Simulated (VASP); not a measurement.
# C in VASP: single point with PBEsol+D3(BJ)

Aim: the single point of C with PBEsol+D3(BJ).

Program: VASP 6.6.1. These are calculated values, not measurements. Logs are shortened: lines on timing, memory, paths and dates and some standing lists are left out, and cuts for length are marked.

### Step 1. The cell of the first run

The cell holds a sheet with vacuum, 2 atoms: a = 2.458 Å, b = 2.458 Å, c = 23.800 Å, α = 90.00°, β = 90.00°, γ = 120.00°.

### Step 2. Single point, PBEsol+D3(BJ)

The input, INCAR:

```
PREC = Accurate
ENCUT = 520
EDIFF = 1E-6
ISMEAR = 0
SIGMA = 0.03
LREAL = F
LASPH = T
NELM = 120
ALGO = Normal
ISIF = 2
LWAVE = F
LCHARG = T
LDIPOL = T
IDIPOL = 3
DIPOL = 0.5 0.5 0.294
GGA = PS
IVDW = 12
LELF = T
LVHAR = T
LVACPOTAV = T
NBANDS = 11
GGA_COMPAT = F
NELMDL = -8
```

The input, KPOINTS:

```
Automatic mesh
0
Gamma
  18 18 1
```

The input, POSCAR:

```
C
1.0
    2.4583702710      0.0000000000      0.0000000000
   -1.2291851355      2.1290111066      0.0000000000
    0.0000000000      0.0000000000     23.8000000000
C
2
Direct
    0.3333333333      0.6666666667      0.2941176471
    0.6666666667      0.3333333333      0.2941176471
```

Potentials or basis: VASP PAW PBE potentials, release 64 (C).

Command:

```
cat potpaw_PBE.64/C/POTCAR > POTCAR
mpirun -np 1 vasp_std > vasp.out
```

OUTCAR:

```text
PREC = Accurate
   ENCUT = 520
   EDIFF = 1E-6
   ISMEAR = 0
   LREAL = F
   LASPH = T
   NELM = 120
   ISIF = 2
   GGA = PS
   IVDW = 12
   NELMDL = -8
 IVDW          = 12

 ion  position               nearest neighbor table
   1  0.333  0.667  0.294-   2 1.42   2 1.42   2 1.42
   2  0.667  0.333  0.294-   1 1.42   1 1.42   1 1.42

  LATTYP: Found a hexagonal cell.
 ALAT       =     2.4583702710
 C/A-ratio  =     9.6812104673

  Lattice vectors:

 A1 = (   2.4583702710,   0.0000000000,   0.0000000000)
 A2 = (  -1.2291851355,   2.1290111066,   0.0000000000)
 A3 = (   0.0000000000,   0.0000000000,  23.8000000000)

Analysis of symmetry for initial positions (statically):
=====================================================================
 Subroutine PRICEL returns:
 Original cell was already a primitive cell.

 Routine SETGRP: Setting up the symmetry group for a
 hexagonal supercell.

 Subroutine GETGRP returns: Found 24 space group operations
 (whereof 12 operations were pure point group operations)
 out of a pool of 24 trial point group operations.

The static configuration has the point symmetry C_6v.
 The point group associated with its full space group is D_6h.

Analysis of symmetry for dynamics (positions and initial velocities):
=====================================================================
 Subroutine PRICEL returns:
 Original cell was already a primitive cell.

 Routine SETGRP: Setting up the symmetry group for a
 hexagonal supercell.

 Subroutine GETGRP returns: Found 24 space group operations
 (whereof 12 operations were pure point group operations)
 out of a pool of 24 trial point group operations.

The dynamic configuration has the point symmetry C_6v.
 The point group associated with its full space group is D_6h.

 Subroutine INISYM returns: Found 24 space group operations
 (whereof 12 operations are pure point group operations),
 and found     1 'primitive' translations

----------------------------------------------------------------------------------------

                                     Primitive cell

  volume of cell :     124.5668

  direct lattice vectors                    reciprocal lattice vectors
     2.458370271  0.000000000  0.000000000     0.406773549  0.234850818  0.000000000
    -1.229185136  2.129011107  0.000000000     0.000000000  0.469701636  0.000000000
     0.000000000  0.000000000 23.800000000     0.000000000  0.000000000  0.042016807

  length of vectors
     2.458370271  2.458370271 23.800000000     0.469701636  0.469701636  0.042016807

  position of ions in fractional coordinates (direct lattice)
     0.333333333  0.666666667  0.294117647
     0.666666667  0.333333333  0.294117647

  ion indices of the primitive-cell ions
   primitive index   ion index
                 1           1
                 2           2

----------------------------------------------------------------------------------------

 KPOINTS: Automatic mesh

Automatic generation of k-mesh.
 Grid dimensions read from file:
 generate k-points for:   18   18    1

 Generating k-lattice:

  Cartesian coordinates                     Fractional coordinates (reciprocal lattice)
     0.022598531  0.013047268  0.000000000     0.055555556  0.000000000  0.000000000
     0.000000000  0.026094535  0.000000000     0.000000000  0.055555556  0.000000000
     0.000000000  0.000000000  0.042016807     0.000000000  0.000000000  1.000000000

  Length of vectors
     0.026094535  0.026094535  0.042016807

  Shift w.r.t. Gamma in fractional coordinates (k-lattice)
     0.000000000  0.000000000  0.000000000

 Subroutine IBZKPT returns following result:
 ===========================================

 Found     37 irreducible k-points:

 Following reciprocal coordinates:
            Coordinates               Weight
  0.000000  0.000000  0.000000      1.000000
  0.055556  0.000000  0.000000      6.000000
  0.111111  0.000000  0.000000      6.000000
  0.166667  0.000000  0.000000      6.000000
  0.222222  0.000000  0.000000      6.000000
  0.277778 -0.000000  0.000000      6.000000
[... 16 lines left out ...]
  0.333333  0.111111  0.000000     12.000000
  0.388889  0.111111  0.000000     12.000000
 [... further k-points ...]
   k-points           NKPTS =     37   k-points in BZ     NKDIM =     37   number of bands    NBANDS=     11
   number of dos      NEDOS =    301   number of ions     NIONS =      2
   total plane-waves  NPLWV =  58320
   dimension x,y,z NGX =    18 NGY =   18 NGZ =  180
   dimension x,y,z NGXF=    36 NGYF=   36 NGZF=  360
   ions per type =               2
   NGX,Y,Z   is equivalent  to a cutoff of  12.17, 12.17, 12.57 a.u.
   NGXF,Y,Z  is equivalent  to a cutoff of  24.34, 24.34, 25.15 a.u.
 SYSTEM =  unknown system
   PREC   = accura    normal or accurate (medium, high low for compatibility)
   ISTART =      0    job   : 0-new  1-cont  2-samecut
   ICHARG =      2    charge: 1-file 2-atom 10-const
   ISPIN  =      1    spin polarized calculation?
   LNONCOLLINEAR =      F non collinear calculations
   LSORBIT =      F    spin-orbit coupling
   LASPH  =      T    aspherical Exc in radial PAW
   ENCUT  =  520.0 eV  38.22 Ry    6.18 a.u.   4.57  4.57 44.25*2*pi/ulx,y,z
   NELM   =    120;   NELMIN=  2; NELMDL= -8     # of ELM steps
   EDIFF  = 0.1E-05   stopping-criterion for ELM
   LREAL  =      F    real-space projection
[... 7 lines left out ...]
   TEBEG  =    0.0;   TEEND  =   0.0 temperature during run
   PSTRESS=    0.0 pullay stress
   NELECT =       8.0000    total number of electrons
   NUPDOWN=      -1.0000    fix difference up-down
   EMIN   =  10.00;   EMAX   =-10.00  energy-range for DOS
   EFERMI =   0.00;   METHOD = LEGACY
   ISMEAR =     0;   SIGMA  =   0.03  broadening in eV -4-tet -1-fermi 0-gaus
   EFERMI_NEDOS =   21; number of points for ismear=-14 and -15
   IALGO  =     38    algorithm
   IMIX   =      4    mixing-type and parameters
     AMIX     =   0.40;   BMIX     =  1.00
     AMIX_MAG =   1.60;   BMIX_MAG =  1.00
  volume/ion in A,a.u.               =      62.28       420.31
  Fermi-wavevector in a.u.,A,eV,Ry     =   0.655598  1.238900  5.847898  0.429808
  Thomas-Fermi vector in A             =   1.726524
   LORBIT       =      0    0 simple, 1 ext, 2 COOP (PROOUT), +10 PAW based schemes
   GGA     = PS    functional components
   LHFCALC =     F    Hartree Fock is set to
   AEXX    =    0.0000 exact exchange contribution
   IVDW    =    12    specifies the selected vdW correction
   LEPSILON=     F    determine dielectric tensor
   LRPA    =     F    only Hartree local field effects (RPA)
 non-spin polarized calculation
 Gauss-broadening in eV      SIGMA  =   0.03
  energy-cutoff  :      520.00
  volume of cell :      124.57
 maximum number of plane-waves:      3406
   NGX =  9   NGY =  9   NGZ = 89

 dipolmoment           0.000000      0.000000     -0.000000 electrons x Angstroem

 number of electron       7.9999997 magnetization

 dipolmoment           0.000000      0.000000      0.000002 electrons x Angstroem

 Free energy of the ion-electron system (eV)
  ---------------------------------------------------
  ext. energy  EPLUGINS =         0.00000000
  ---------------------------------------------------
  free energy    TOTEN  =       -19.28205848 eV

  energy without entropy =      -19.28184952  energy(sigma->0) =      -19.28195400

 E-fermi :  -3.0332     XC(G=0):  -1.8289

 val. band max:       -3.0331897989   @ k =   0.3333   0.3333   0.0000
 cond. band min:      -3.0331897934   @ k =   0.3333   0.3333   0.0000
 fundamental gap:      0.0000000055
 Fermi energy:        -3.0331897963

 k-point     1 :       0.0000    0.0000    0.0000
  band No.  band energies     occupation
      1     -22.5919      2.00000
      2     -10.7446      2.00000
      3      -6.0359      2.00000
      4      -6.0359      2.00000
      5       0.3420      0.00000
      6       1.1173      0.00000
      7       1.3454      0.00000
      8       1.9501      0.00000
      9       2.2832      0.00000
     10       3.4049      0.00000
     11       3.8363      0.00000

 k-point     2 :       0.0556    0.0000    0.0000
  band No.  band energies     occupation
      1     -22.5186      2.00000
      2     -10.6566      2.00000
      3      -6.3345      2.00000
      4      -6.1952      2.00000
      5       0.4414      0.00000
      6       1.2185      0.00000
      7       1.4476      0.00000
      8       2.0516      0.00000
      9       2.3846      0.00000
     10       3.5058      0.00000
     11       3.9364      0.00000

 k-point     3 :       0.1111    0.0000    0.0000
  band No.  band energies     occupation
      1     -22.2987      2.00000
      2     -10.3935      2.00000
      3      -7.1551      2.00000
      4      -6.6178      2.00000
      5       0.7395      0.00000
      6       1.5217      0.00000
      7       1.7544      0.00000
      8       2.3563      0.00000
      9       2.6889      0.00000
     10       3.8083      0.00000
     11       4.2367      0.00000

 k-point     4 :       0.1667    0.0000    0.0000
  band No.  band energies     occupation
      1     -21.9335      2.00000
      2      -9.9583      2.00000
      3      -8.3345      2.00000
      4      -7.1856      2.00000
      5       1.2364      0.00000
      6       2.0262      0.00000
      7       2.2656      0.00000
      8       2.8634      0.00000
      9       3.1959      0.00000
     10       4.3111      0.00000
     11       4.7319      0.00000

 k-point     5 :       0.2222    0.0000    0.0000
  band No.  band energies     occupation
      1     -21.4247      2.00000
      2      -9.7159      2.00000
      3      -9.3575      2.00000
      4      -7.7881      2.00000
      5       1.9310      0.00000
      6       2.7286      0.00000
      7       2.9812      0.00000
      8       3.5701      0.00000
      9       3.9045      0.00000
     10       4.9376      0.00000
     11       5.1275      0.00000
[... 211 lines left out ...]
 k-point    21 :       0.2222    0.1111    0.0000
  band No.  band energies     occupation
      1     -20.5608      2.00000
      2     -11.1734      2.00000
      3      -9.1805      2.00000
      4      -8.3510      2.00000
      5       3.1214      0.00000
      6       3.1854      0.00000
      7       3.9478      0.00000
      8       4.2082      0.00000
      9       4.7894      0.00000
     10       5.1216      0.00000
     11       6.1117      0.00000

 k-point    22 :       0.2778    0.1111    0.0000
  band No.  band energies     occupation
      1     -19.7790      2.00000
      2     -12.5684      2.00000
      3      -9.6936      2.00000
      4      -7.4686      2.00000
      5       1.7276      0.00000
      6       4.2047      0.00000
      7       5.0391      0.00000
      8       5.3320      0.00000
      9       5.8979      0.00000
     10       5.9414      0.00000
     11       6.2611      0.00000

 k-point    23 :       0.3333    0.1111    0.0000
  band No.  band energies     occupation
      1     -18.8718      2.00000
      2     -13.9536      2.00000
      3     -10.0657      2.00000
      4      -6.5035      2.00000
      5       0.3035      0.00000
      6       5.4515      0.00000
      7       5.8265      0.00000
      8       6.3206      0.00000
      9       6.6630      0.00000
     10       7.2007      0.00000
     11       7.5619      0.00000

 k-point    24 :       0.3889    0.1111    0.0000
  band No.  band energies     occupation
      1     -17.8668      2.00000
      2     -15.2595      2.00000
      3     -10.2913      2.00000
      4      -5.5926      2.00000
      5      -0.9011      0.00000
      6       5.6755      0.00000
      7       6.9510      0.00000
      8       7.7545      0.00000
      9       8.1950      0.00000
     10       8.6789      0.00000
     11       9.0736      0.00000

 [... further k-points ...]

------------------------ aborting loop because EDIFF is reached ----------------------------------------

 Edisp (eV)   -0.09822

 E8    (eV) :    -0.0506

  FORCE on cell =-STRESS in cart. coord.  units (eV):
  Direction    XX          YY          ZZ          XY          YZ          ZX
  --------------------------------------------------------------------------------------
  -------------------------------------------------------------------------------------
  Total       0.12286     0.12286    -0.01065    -0.00000     0.00000     0.00000
  in kB       1.58019     1.58019    -0.13698    -0.00000     0.00000     0.00000
  external pressure =        1.01 kB  Pullay stress =        0.00 kB

 VOLUME and BASIS-vectors are now :
 -----------------------------------------------------------------------------
  energy-cutoff  :      520.00
  volume of cell :      124.57
      direct lattice vectors                 reciprocal lattice vectors
     2.458370271  0.000000000  0.000000000     0.406773549  0.234850818  0.000000000
    -1.229185136  2.129011107  0.000000000     0.000000000  0.469701636  0.000000000
     0.000000000  0.000000000 23.800000000     0.000000000  0.000000000  0.042016807

 POSITION                                       TOTAL-FORCE (eV/Angst)
 -----------------------------------------------------------------------------------
     -0.00000      1.41934      7.00000         0.000000      0.000000      0.000000
      1.22919      0.70967      7.00000        -0.000000     -0.000000     -0.000000
 -----------------------------------------------------------------------------------
    total drift:                                0.000000      0.000000      0.000019

  FREE ENERGIE OF THE ION-ELECTRON SYSTEM (eV)
  ---------------------------------------------------
  free  energy   TOTEN  =       -19.3802775622 eV

  energy  without entropy=      -19.3800686031  energy(sigma->0) =      -19.38017308

 vacuum level on the upper side and lower side of the slab         1.271         1.271
```

It took 79 s on 1 thread of Intel Xeon 8481C, shared host; peak memory 0.24 GiB.

Results:

```yaml
Free_energy: -19.3803 eV
Band_gap_on_the_k_mesh: zero (filled and empty bands touch)
Dispersion_energy_per_atom: -0.049 eV
```

Caveat: the PAW data sets were made with another functional, which shifts forces and pressure a little.
